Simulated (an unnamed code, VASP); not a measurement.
# SnSe: VASP beside the unnamed code

The input INCAR:

```
SYSTEM = SnSe
PREC = Accurate
ENCUT = 520
EDIFF = 1E-7
ISMEAR = 0
SIGMA = 0.01
LREAL = .False.
LASPH = .True.
NELM = 100
ALGO = Normal
ISIF = 2
LWAVE = .False.
LCHARG = .False.
GGA = PE
NBANDS = 50
```

Contents of KPOINTS:

```
Automatic mesh
0
Gamma
  4 8 6
  0 0 0
```

POSCAR

```
SnSe
1.0
   11.7847581484      0.0000000000      0.0000000000
    0.0000000000      4.2053941412      0.0000000000
    0.0000000000      0.0000000000      4.5672799474
Sn Se
4 4
Direct
    0.6211841701      0.7500000000      0.3836029433
    0.8788158299      0.2500000000      0.8836029433
    0.3788158299      0.2500000000      0.6163970567
    0.1211841701      0.7500000000      0.1163970567
    0.1451509846      0.2500000000      0.5239132406
    0.6451509846      0.2500000000      0.9760867594
    0.3548490154      0.7500000000      0.0239132406
    0.8548490154      0.7500000000      0.4760867594
```

Input for the unnamed code:

```yaml
crystal:
  lattice:
    - [11.7847581656, 0.0, 0.0]
    - [0.0, 4.2053941306, 0.0]
    - [0.0, 0.0, 4.5672800326]
  atoms:
    - { symbol: Sn, position: [0.6211841766, 0.75, 0.3836029453] }
    - { symbol: Sn, position: [0.8788158234, 0.25, 0.8836029453] }
    - { symbol: Sn, position: [0.3788158234, 0.25, 0.6163970547] }
    - { symbol: Sn, position: [0.1211841766, 0.75, 0.1163970547] }
    - { symbol: Se, position: [0.1451509869, 0.25, 0.5239132422] }
    - { symbol: Se, position: [0.6451509869, 0.25, 0.9760867578] }
    - { symbol: Se, position: [0.3548490131, 0.75, 0.0239132422] }
    - { symbol: Se, position: [0.8548490131, 0.75, 0.4760867578] }
basis:
  ecutwfc: 420
  xc_grid: 2
kpoints:
  mp_grid: { grid: [4, 8, 6] }
  band_path: { path: [VBM, CBM], npoints: 2 }
hamiltonian:
  xc: pbe
scf:
  occupations: { method: gaussian, width: 0.01 }
output:
  forces: true
  stress: true
  eigenvalues: true
```

Alike in both runs: task single point; functional PBE; k mesh 4 × 8 × 6; occupations gaussian, width 0.01 eV; no spin polarisation.

|  | VASP | unnamed code |
| --- | --- | --- |
| version | VASP 6.6.1 | unnamed code |
| potentials or method | VASP PAW PBE potentials, release 64 (Sn_d, Se) | scalar-relativistic, plane waves, PAW |
| plane-wave cutoff (eV) | 520 | 420 |
| valence electrons in the cell | 80 | 120 |

|  | VASP | unnamed code | unnamed code less VASP |
| --- | --- | --- | --- |
| gap on the k mesh at the Fermi level (eV) | 0.67 | 0.67 | +0.004 |
| least direct gap on the mesh (eV) | 0.94 | 0.95 | +0.010 |
| pressure (GPa) | 0.0 | 0.0 | -0.03 |
| rms of the force components (eV/Å) | 0.007 | 0.002 | -0.0055 |

Atom by atom the forces differ by 0.008 eV/Å (rms over components). With one functional, cell and mesh, what is left measures potentials, basis and numerics. VASP's potentials hold 80 valence electrons a cell and the unnamed code's 120, so a difference there can come from the potentials and not from the codes.

Time and hardware:

|  | VASP | unnamed code |
| --- | --- | --- |
| wall time | not given | 97 s |
| run on | 1 core | 4 threads |
| processor | Intel Xeon Platinum 8488C (Sapphire Rapids) | Intel Xeon at 2.5 GHz (Skylake/Cascade Lake) |
| launch command | `mpirun -np 1 vasp_std > vasp.out` | `dft run input.yaml --threads 4 --pin off --max-ram 10240MiB --backend cpu --events-out ev --progress --plain --runs-dir out` |

Each time is that of a single run on a host shared with other jobs, which can slow it. A time includes anything else that the run computed. The unnamed code was a development build. These times show the scale of the cost.
